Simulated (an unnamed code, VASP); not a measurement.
# SiGe in VASP and in the unnamed code

File INCAR:

```
SYSTEM = SiGe
PREC = Accurate
ENCUT = 520
EDIFF = 1E-7
ISMEAR = 0
SIGMA = 0.03
LREAL = .False.
LASPH = .True.
NELM = 60
ALGO = Normal
ISIF = 2
LWAVE = .False.
LCHARG = .False.
NBANDS = 26
```

The input KPOINTS:

```
Automatic mesh
0
Gamma
  12 12 6
  0 0 0
```

The input POSCAR:

```
SiGe
1.0
    3.9035908171      0.0000000000      0.0000000000
   -1.9517954085      3.3806088136      0.0000000000
    0.0000000000      0.0000000000      6.4510978499
Si Ge
2 2
Direct
    0.6666666667      0.3333333333      0.8745031008
    0.3333333333      0.6666666667      0.3745031008
    0.6666666667      0.3333333333      0.5161337307
    0.3333333333      0.6666666667      0.0161337307
```

Input for the unnamed code:

```yaml
crystal:
  lattice:
    - [3.9035908171, 0.0, 0.0]
    - [-1.9517954085, 3.3806088136, 0.0]
    - [0.0, 0.0, 6.4510978499]
  atoms:
    - { symbol: Si, position: [0.6666666667, 0.3333333333, 0.8745031008] }
    - { symbol: Si, position: [0.3333333333, 0.6666666667, 0.3745031008] }
    - { symbol: Ge, position: [0.6666666667, 0.3333333333, 0.5161337307] }
    - { symbol: Ge, position: [0.3333333333, 0.6666666667, 0.0161337307] }
basis:
  ecutwfc: 420
kpoints:
  mp_grid: { grid: [12, 12, 6] }
hamiltonian:
  xc: lda
  pseudopotentials: { kind: paw, paw: { folder: soft_1 } }
scf:
  occupations: { method: gaussian, width: 0.03 }
output:
  forces: true
  stress: true
  eigenvalues: true
```

Alike in both runs: task single point; functional LDA; k mesh 12 × 12 × 6; occupations gaussian, width 0.03 eV; no spin polarisation.

|  | VASP | unnamed code |
| --- | --- | --- |
| version | VASP 6.6.1 | unnamed code |
| potentials or method | VASP PAW LDA potentials, release 64 (Si, Ge_d), cutoff 520 eV | scalar-relativistic, plane waves, PAW |
| valence electrons in the cell | 36 | 36 |

|  | VASP | unnamed code | unnamed code less VASP |
| --- | --- | --- | --- |
| gap on the k mesh at the Fermi level (eV) | none | none | - |
| pressure (GPa) | -1.8 | -1.9 | -0.09 |
| traceless stress, the component that is largest in VASP (GPa) | 3.96 | 3.95 | -0.015 |
| rms of the force components (eV/Å) | 0.791 | 0.789 | -0.0015 |

LDA's correlation is that of Perdew and Zunger in VASP and of Perdew and Wang (1992) in the unnamed code. Atom by atom the forces differ by 0.002 eV/Å (rms over components). A gap of «none» marks a metal or a gap that the smearing closes.

Cost of the runs:

- unnamed code: 23 s of wall time on 1 thread of an Arm Neoverse N1, started by `dft run input.yaml --threads 1 --pin off --max-ram 2048MiB --backend cpu --events-out ev --progress --plain --runs-dir out`.

Each time is that of a single run on a shared host, so it is rough. A run may also have computed things that aren't shown. The unnamed code was a development build. These times show the scale of the cost.
